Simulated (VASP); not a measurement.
Hf: relaxation of cell and atoms with PBE

Hf:

```
CELL_PARAMETERS angstrom
3.19670 0.00000 0.00000
-1.59835 2.76842 0.00000
0.00000 0.00000 5.05780
ATOMIC_POSITIONS crystal
Hf 0.33333 0.66667 0.25000
Hf 0.66667 0.33333 0.75000
```

* Program: VASP 6.6.1
* Task: relaxation of cell and atoms
* Functional: PBE
* Potentials or basis: VASP PAW PBE potentials, release 64 (Hf_pv)
* Cutoff: 500 eV
* k mesh: 8 × 8 × 5
* Occupations: gaussian, width 0.02 eV
* Spin: no spin polarisation
* Dipole correction: no
* Further INCAR settings: ALGO = Normal; EDIFF = 1e-07; IBRION = 2; EDIFFG = -0.01; NSW = 60; ISIF = 3

```yaml
Relaxed_volume: 22.50 Å³/atom
Relaxed_cell: a = 3.199 Å, b = 3.199 Å, c = 5.075 Å, α = 90.00°, β = 90.00°, γ = 120.00°
Space_group_after_relaxing_to_0.1_Å: P6_3/mmc (No. 194)
Energy_gained_by_relaxing: 0.3 meV/atom
Ionic_steps: 5
Pressure_after_relaxing: 0.0 GPa
Band_gap_on_the_k_mesh: zero (bands 10 and 11 overlap by 1.43 eV)
```

Step by step:
```
step  energy change (eV)  largest force (eV/Å)  pressure (GPa)  volume (Å³)
   1              0.0000                0.0000            0.58        44.76
   2              0.0002                0.0000           -0.73        45.28
   3             -0.0005                0.0000           -0.03        45.00
   4             -0.0005                0.0000           -0.04        45.01
   5             -0.0005                0.0000           -0.02        44.99
```

Final structure:
```
Hf
1.0
     3.19940    0.00000    0.00000
    -1.59970    2.77076    0.00000
     0.00000    0.00000    5.07548
Hf
2
Direct
  0.33333 0.66667 0.25000
  0.66667 0.33333 0.75000
```

Levels at points of the mesh, in eV from the Fermi level:
| k point | band 8 | band 9 | band 10 | band 11 | band 12 | band 13 |
| --- | --- | --- | --- | --- | --- | --- |
| (0.00, 0.00, 0.00) | -3.77 | 0.52 | 1.11 | 1.11 | 1.35 | 1.92 |
| (0.50, 0.00, 0.00) | -2.80 | -2.29 | -0.88 | 0.73 | 0.77 | 1.58 |

It took 70 s on 1 thread of Intel Xeon 8481C (shared host), peak memory 0.17 GiB.

Caveat: spin-orbit coupling is left out, which moves the levels of the heavy elements. PBE usually gives volumes a little too large and moduli too small.
